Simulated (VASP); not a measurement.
# AlCu (WC type) (P-6m2) in VASP: further runs, part 2 of 2

VASP 6.6.1. The steps go on from the part before.

**3. Single point, PBE**

This run uses another cell than the first one, of 12.08 Å³/atom.

Contents of INCAR:

```
SYSTEM = AlCu
  PREC = Accurate
  ENCUT = 600
  EDIFF = 1E-6
  ISMEAR = -1
  SIGMA = 0.05
  LREAL = .FALSE.
  LASPH = .TRUE.
  NELM = 120
  ALGO = Normal
  ISIF = 2
  LWAVE = .FALSE.
  LCHARG = .FALSE.
  GGA = PE
  NBANDS = 14
  GGA_COMPAT = .FALSE.
```

Contents of KPOINTS:

```
Automatic mesh
0
G
  15 15 13
  0 0 0
```

Contents of POSCAR:

```
AlCu
1.0
    2.6569344831      0.0000000000      0.0000000000
   -1.3284672416      2.3009727585      0.0000000000
    0.0000000000      0.0000000000      3.9527400923
Cu Al
1 1
Direct
    0.0000000000      0.0000000000      0.0000000000
    0.3333333333      0.6666666667      0.5000000000
```

Potentials or basis: VASP PAW PBE potentials, release 64 (Cu, Al).

Command:

```
$ cat potpaw_PBE.64/Cu/POTCAR potpaw_PBE.64/Al/POTCAR > POTCAR
$ mpirun -np 1 vasp_std > vasp.out
```

OUTCAR:

```text
SYSTEM = AlCu
   PREC = Accurate
   ENCUT = 600
   EDIFF = 1E-6
   ISMEAR = -1
   LREAL = .FALSE.
   LASPH = .TRUE.
   NELM = 120
   ISIF = 2
   GGA = PE

 ion  position               nearest neighbor table
   1  0.000  0.000  0.000-   2 2.50   2 2.50   2 2.50   2 2.50   2 2.50   2 2.50
   2  0.333  0.667  0.500-   1 2.50   1 2.50   1 2.50   1 2.50   1 2.50   1 2.50

  LATTYP: Found a hexagonal cell.
 ALAT       =     2.6569344831
 C/A-ratio  =     1.4877070238

  Lattice vectors:

 A1 = (   2.6569344831,   0.0000000000,   0.0000000000)
 A2 = (  -1.3284672416,   2.3009727585,   0.0000000000)
 A3 = (   0.0000000000,   0.0000000000,   3.9527400923)

Analysis of symmetry for initial positions (statically):
=====================================================================
 Subroutine PRICEL returns:
 Original cell was already a primitive cell.

 Routine SETGRP: Setting up the symmetry group for a
 hexagonal supercell.

 Subroutine GETGRP returns: Found 12 space group operations
 (whereof 12 operations were pure point group operations)
 out of a pool of 24 trial point group operations.

The static configuration has the point symmetry D_3h.

Analysis of symmetry for dynamics (positions and initial velocities):
=====================================================================
 Subroutine PRICEL returns:
 Original cell was already a primitive cell.

 Routine SETGRP: Setting up the symmetry group for a
 hexagonal supercell.

 Subroutine GETGRP returns: Found 12 space group operations
 (whereof 12 operations were pure point group operations)
 out of a pool of 24 trial point group operations.

The dynamic configuration has the point symmetry D_3h.

 Subroutine INISYM returns: Found 12 space group operations
 (whereof 12 operations are pure point group operations),
 and found     1 'primitive' translations

[... 115 lines left out ...]
  volume/ion in A,a.u.               =      12.08        81.54
  Fermi-wavevector in a.u.,A,eV,Ry     =   1.364753  2.579009 25.341533  1.862550
  Thomas-Fermi vector in A             =   2.491041
   LORBIT       =      0    0 simple, 1 ext, 2 COOP (PROOUT), +10 PAW based schemes
   GGA     = PE    functional components
   LHFCALC =     F    Hartree Fock is set to
   AEXX    =    0.0000 exact exchange contribution
   IVDW    =     0    specifies the selected vdW correction
   LEPSILON=     F    determine dielectric tensor
   LRPA    =     F    only Hartree local field effects (RPA)
 non-spin polarized calculation
  energy-cutoff  :      600.00
  volume of cell :       24.17
 maximum number of plane-waves:       823
 NGX is ok and might be reduce to    24
   NGX = 11   NGY = 11   NGZ = 15

 number of electron      14.0000001 magnetization

 Free energy of the ion-electron system (eV)
  ---------------------------------------------------
  ext. energy  EPLUGINS =         0.00000000
  ---------------------------------------------------
  free energy    TOTEN  =        -7.55427929 eV

  energy without entropy =       -7.55037818  energy(sigma->0) =       -7.55232873

 E-fermi :  10.2967     XC(G=0): -12.0008

 val. band max:       10.2462411838   @ k =   0.3333   0.0667   0.0000
 cond. band min:      10.3523637850   @ k =   0.3333   0.3333   0.3077
 fundamental gap:      0.1061226012
 Fermi energy:        10.2967223931

 k-point     1 :       0.0000    0.0000    0.0000
  band No.  band energies     occupation
      1      -2.0112      2.00000
      2       4.4547      2.00000
      3       6.0160      2.00000
      4       6.0160      2.00000
      5       6.4680      2.00000
      6       6.4680      2.00000
      7       6.8144      2.00000
      8      10.5160      0.02461
      9      23.0737      0.00000
     10      23.0737      0.00000
     11      25.1249      0.00000
     12      25.1249      0.00000
     13      26.4632      0.00000
     14      28.4538      0.00000
[... 377 lines left out ...]
      1       4.0863      2.00000
      2       5.0709      2.00000
      3       5.1243      2.00000
      4       5.3232      2.00000
      5       5.8561      2.00000
      6       7.5937      2.00000
      7       8.5015      2.00000
      8      11.9595      0.00000
      9      14.2775      0.00000
     10      16.4489      0.00000
     11      16.6571      0.00000
     12      18.6022      0.00000
     13      20.7693      0.00000
     14      23.0262      0.00000

 [... further k-points ...]
[... 5 lines left out ...]
  --------------------------------------------------------------------------------------
  -------------------------------------------------------------------------------------
  Total        2.8202050      2.8202050      2.8538307     -0.0000000      0.0000000      0.0000000
  in kB      186.9823777    186.9823777    189.2117948     -0.0000000      0.0000000      0.0000000
  external PRESSURE =     187.7255167 kB  Pullay stress =       0.0000000 kB

 VOLUME and BASIS-vectors are now :
 -----------------------------------------------------------------------------
  energy-cutoff  :      600.00
  volume of cell :       24.17
      direct lattice vectors                 reciprocal lattice vectors
     2.656934483  0.000000000  0.000000000     0.376373601  0.217299400  0.000000000
    -1.328467242  2.300972758  0.000000000     0.000000000  0.434598800  0.000000000
     0.000000000  0.000000000  3.952740092     0.000000000  0.000000000  0.252989060

 POSITION                                       TOTAL-FORCE (eV/Angst)
 -----------------------------------------------------------------------------------
      0.00000      0.00000      0.00000         0.000000      0.000000      0.000000
     -0.00000      1.53398      1.97637        -0.000000      0.000000      0.000000
 -----------------------------------------------------------------------------------
    total drift:                                0.000000     -0.000000      0.000000

  FREE ENERGIE OF THE ION-ELECTRON SYSTEM (eV)
  ---------------------------------------------------
  free  energy   TOTEN  =        -7.5542792909 eV

  energy  without entropy=       -7.5503781779  energy(sigma->0) =       -7.55232873
```

OSZICAR:

```text
N       E                     dE             d eps       ncg     rms          rms(c)
DAV:   1     0.569812972421E+02    0.56981E+02   -0.70876E+03  5480   0.152E+03
DAV:   2    -0.730462719099E+01   -0.64286E+02   -0.57477E+02  5546   0.225E+02
DAV:   3    -0.968673709840E+01   -0.23821E+01   -0.23270E+01  6834   0.480E+01
DAV:   4    -0.972756783944E+01   -0.40831E-01   -0.40813E-01  6240   0.517E+00
DAV:   5    -0.972896790858E+01   -0.14001E-02   -0.14000E-02  7702   0.104E+00    0.127E+01
DAV:   6    -0.103687713538E+02   -0.63980E+00   -0.46417E+01  6648   0.168E+02    0.100E+01
DAV:   7    -0.761742735255E+01    0.27513E+01   -0.86738E+00  6468   0.794E+01    0.142E+00
DAV:   8    -0.757624503281E+01    0.41182E-01   -0.62531E-01  7674   0.187E+01    0.118E+00
DAV:   9    -0.755461029790E+01    0.21635E-01   -0.11666E-01  6714   0.843E+00    0.191E-01
DAV:  10    -0.755434032527E+01    0.26997E-03   -0.57199E-03  7762   0.184E+00    0.627E-02
DAV:  11    -0.755428708614E+01    0.53239E-04   -0.66400E-04  7942   0.594E-01    0.157E-02
DAV:  12    -0.755427942104E+01    0.76651E-05   -0.36411E-05  8036   0.131E-01    0.630E-03
DAV:  13    -0.755427929091E+01    0.13013E-06   -0.21171E-06  5330   0.269E-02
   1 F= -.75542793E+01 E0= -.75523287E+01  d E =-.390111E-02
```

Wall time 68 s (1 thread of Intel Xeon (Emerald Rapids), shared host); peak memory 0.21 GiB.

Results:

```
Free energy            : -7.5543 eV
Pressure               : 18.8 GPa
Band gap on the k mesh : zero (bands 7 and 8 overlap by 1.75 eV)
```

Caveat: the cell stands under pressure.

**4. Single point, PBE**

This run uses another cell than the first one, of 10.98 Å³/atom.

Contents of INCAR:

```
ALGO = Normal
EDIFF = 1E-6
ENCUT = 600
GGA = PE
GGA_COMPAT = False
ISIF = 2
ISMEAR = -1
LASPH = True
LCHARG = False
LREAL = False
LWAVE = False
NBANDS = 14
NELM = 120
PREC = Accurate
SIGMA = 0.05
```

Contents of KPOINTS:

```
k-points
0
Gamma
  15 15 13
```

Contents of POSCAR:

```
AlCu
1.0
    2.5650571065      0.0000000000      0.0000000000
   -1.2825285533      2.2214046164      0.0000000000
    0.0000000000      0.0000000000      3.8554332420
Cu Al
1 1
Direct
    0.0000000000      0.0000000000      0.0000000000
    0.3333333333      0.6666666667      0.5000000000
```

Potentials or basis: VASP PAW PBE potentials, release 64 (Cu, Al).

Command:

```
$ cat potpaw_PBE.64/Cu/POTCAR potpaw_PBE.64/Al/POTCAR > POTCAR
$ mpirun -np 1 vasp_std > vasp.out
```

OUTCAR:

```text
EDIFF = 1E-6
   ENCUT = 600
   GGA = PE
   ISIF = 2
   ISMEAR = -1
   LASPH = True
   LREAL = False
   NELM = 120
   PREC = Accurate

 ion  position               nearest neighbor table
   1  0.000  0.000  0.000-   2 2.43   2 2.43   2 2.43   2 2.43   2 2.43   2 2.43
   2  0.333  0.667  0.500-   1 2.43   1 2.43   1 2.43   1 2.43   1 2.43   1 2.43

  LATTYP: Found a hexagonal cell.
 ALAT       =     2.5650571065
 C/A-ratio  =     1.5030594181

  Lattice vectors:

 A1 = (   2.5650571065,   0.0000000000,   0.0000000000)
 A2 = (  -1.2825285533,   2.2214046164,   0.0000000000)
 A3 = (   0.0000000000,   0.0000000000,   3.8554332420)

Analysis of symmetry for initial positions (statically):
=====================================================================
 Subroutine PRICEL returns:
 Original cell was already a primitive cell.

 Routine SETGRP: Setting up the symmetry group for a
 hexagonal supercell.

 Subroutine GETGRP returns: Found 12 space group operations
 (whereof 12 operations were pure point group operations)
 out of a pool of 24 trial point group operations.

The static configuration has the point symmetry D_3h.

Analysis of symmetry for dynamics (positions and initial velocities):
=====================================================================
 Subroutine PRICEL returns:
 Original cell was already a primitive cell.

 Routine SETGRP: Setting up the symmetry group for a
 hexagonal supercell.

 Subroutine GETGRP returns: Found 12 space group operations
 (whereof 12 operations were pure point group operations)
 out of a pool of 24 trial point group operations.

The dynamic configuration has the point symmetry D_3h.

 Subroutine INISYM returns: Found 12 space group operations
 (whereof 12 operations are pure point group operations),
 and found     1 'primitive' translations

----------------------------------------------------------------------------------------
[... 115 lines left out ...]
  Fermi-wavevector in a.u.,A,eV,Ry     =   1.408807  2.662259 27.003994  1.984738
  Thomas-Fermi vector in A             =   2.530927
   LORBIT       =      0    0 simple, 1 ext, 2 COOP (PROOUT), +10 PAW based schemes
   GGA     = PE    functional components
   LHFCALC =     F    Hartree Fock is set to
   AEXX    =    0.0000 exact exchange contribution
   IVDW    =     0    specifies the selected vdW correction
   LEPSILON=     F    determine dielectric tensor
   LRPA    =     F    only Hartree local field effects (RPA)
 non-spin polarized calculation
  energy-cutoff  :      600.00
  volume of cell :       21.97
 maximum number of plane-waves:       743
   NGX = 11   NGY = 11   NGZ = 15

 number of electron      13.9999998 magnetization

 Free energy of the ion-electron system (eV)
  ---------------------------------------------------
  ext. energy  EPLUGINS =         0.00000000
  ---------------------------------------------------
  free energy    TOTEN  =        -7.15637850 eV

  energy without entropy =       -7.15345262  energy(sigma->0) =       -7.15491556

 E-fermi :  11.6422     XC(G=0): -12.4716

 val. band max:       11.6005668905   @ k =   0.2000   0.2000   0.0769
 cond. band min:      11.6441694266   @ k =   0.3333   0.0667   0.0000
 fundamental gap:      0.0436025361
 Fermi energy:        11.6422163121

 k-point     1 :       0.0000    0.0000    0.0000
  band No.  band energies     occupation
      1      -1.4922      2.00000
      2       5.1694      2.00000
      3       6.9563      2.00000
      4       6.9563      2.00000
      5       7.5105      2.00000
      6       7.5105      2.00000
      7       7.7082      2.00000
      8      11.8348      0.04161
      9      25.1099      0.00000
     10      25.1099      0.00000
     11      27.9095      0.00000
     12      27.9095      0.00000
     13      28.6353      0.00000
     14      30.8652      0.00000
[... 377 lines left out ...]
      1       4.9070      2.00000
      2       5.9364      2.00000
      3       5.9536      2.00000
      4       6.1781      2.00000
      5       6.7854      2.00000
      6       8.7871      2.00000
      7       9.8491      2.00000
      8      13.4852      0.00000
      9      15.6672      0.00000
     10      18.1337      0.00000
     11      18.3695      0.00000
     12      20.7054      0.00000
     13      22.5575      0.00000
     14      25.3318      0.00000

 [... further k-points ...]
[... 5 lines left out ...]
  --------------------------------------------------------------------------------------
  -------------------------------------------------------------------------------------
  Total        5.5620564      5.5620564      5.5898316     -0.0000000     -0.0000000      0.0000000
  in kB      405.6468194    405.6468194    407.6724982     -0.0000000     -0.0000000      0.0000000
  external PRESSURE =     406.3220457 kB  Pullay stress =       0.0000000 kB

 VOLUME and BASIS-vectors are now :
 -----------------------------------------------------------------------------
  energy-cutoff  :      600.00
  volume of cell :       21.97
      direct lattice vectors                 reciprocal lattice vectors
     2.565057106  0.000000000  0.000000000     0.389854868  0.225082813  0.000000000
    -1.282528553  2.221404616  0.000000000     0.000000000  0.450165626  0.000000000
     0.000000000  0.000000000  3.855433242     0.000000000  0.000000000  0.259374223

 POSITION                                       TOTAL-FORCE (eV/Angst)
 -----------------------------------------------------------------------------------
      0.00000      0.00000      0.00000         0.000000      0.000000      0.000000
     -0.00000      1.48094      1.92772        -0.000000      0.000000      0.000000
 -----------------------------------------------------------------------------------
    total drift:                                0.000000     -0.000000      0.000000

  FREE ENERGIE OF THE ION-ELECTRON SYSTEM (eV)
  ---------------------------------------------------
  free  energy   TOTEN  =        -7.1563784951 eV

  energy  without entropy=       -7.1534526151  energy(sigma->0) =       -7.15491556
```

OSZICAR:

```text
N       E                     dE             d eps       ncg     rms          rms(c)
DAV:   1     0.588165764849E+02    0.58817E+02   -0.71237E+03  5588   0.156E+03
DAV:   2    -0.706669974442E+01   -0.65883E+02   -0.59133E+02  5580   0.235E+02
DAV:   3    -0.951399537170E+01   -0.24473E+01   -0.23825E+01  6698   0.486E+01
DAV:   4    -0.955535145478E+01   -0.41356E-01   -0.41338E-01  6240   0.525E+00
DAV:   5    -0.955664488414E+01   -0.12934E-02   -0.12934E-02  7850   0.101E+00    0.132E+01
DAV:   6    -0.987520183492E+01   -0.31856E+00   -0.45624E+01  6672   0.173E+02    0.980E+00
DAV:   7    -0.721287696724E+01    0.26623E+01   -0.86445E+00  6486   0.817E+01    0.125E+00
DAV:   8    -0.717928750309E+01    0.33589E-01   -0.52314E-01  7600   0.173E+01    0.119E+00
DAV:   9    -0.715706573953E+01    0.22222E-01   -0.11853E-01  6748   0.888E+00    0.230E-01
DAV:  10    -0.715639248639E+01    0.67325E-03   -0.65771E-03  7584   0.208E+00    0.593E-02
DAV:  11    -0.715638073554E+01    0.11751E-04   -0.25947E-04  8048   0.288E-01    0.171E-02
DAV:  12    -0.715637754645E+01    0.31891E-05   -0.65527E-06  7730   0.384E-02    0.601E-03
DAV:  13    -0.715637849506E+01   -0.94861E-06   -0.36909E-07  3822   0.960E-03
   1 F= -.71563785E+01 E0= -.71549156E+01  d E =-.292588E-02
```

stdout:

```text
POSCAR found type information on POSCAR CuAl
 POSCAR found :  2 types and       2 ions
 scaLAPACK will be used
 LDA part: xc-table for (Slater+PW92), standard interpolation
 POSCAR, INCAR and KPOINTS ok, starting setup
 FFT: planning ... GRIDC
 FFT: planning ... GRID_SOFT
 FFT: planning ... GRID
 WAVECAR not read
 entering main loop
```

It took 51 s on 1 thread of Intel Xeon 8481C, shared host; peak memory 0.2 GiB.

What came out:

```yaml
Free_energy: -7.1564 eV
Pressure: 40.6 GPa
Band_gap_on_the_k_mesh: zero (bands 7 and 8 overlap by 1.46 eV)
```

Levels at points of the mesh, in eV from the Fermi level:
| k point | band 5 | band 6 | band 7 | band 8 | band 9 | band 10 |
| --- | --- | --- | --- | --- | --- | --- |
| (0.00, 0.00, 0.00) | -4.13 | -4.13 | -3.93 | 0.19 | 13.47 | 13.47 |

Caveat: the cell stands under pressure.

**5. Summary**

| cell | gap on the mesh (eV) | pressure (GPa) |
| --- | --- | --- |
| a = 2.470, b = 2.470, c = 3.741 Å, angles 90.0, 90.0, 120.0°, 2 atoms | none | 75.8 |
| a = 2.657, b = 2.657, c = 3.953 Å, angles 90.0, 90.0, 120.0°, 2 atoms | none | 18.8 |
| a = 2.565, b = 2.565, c = 3.855 Å, angles 90.0, 90.0, 120.0°, 2 atoms | none | 40.6 |

Alike in all rows: task single point; level PBE; potentials or basis VASP PAW PBE potentials, release 64 (Cu, Al); no spin polarisation; k mesh 15 × 15 × 13; cutoff (eV) 600; smearing fermi-dirac 0.05 eV.

Caveats: the cell stands under pressure.

Total energies depend on the potentials used, so only differences within one code and one set of settings carry meaning.

The gap in the log of VASP goes by the Fermi energy; the results here count the filled bands.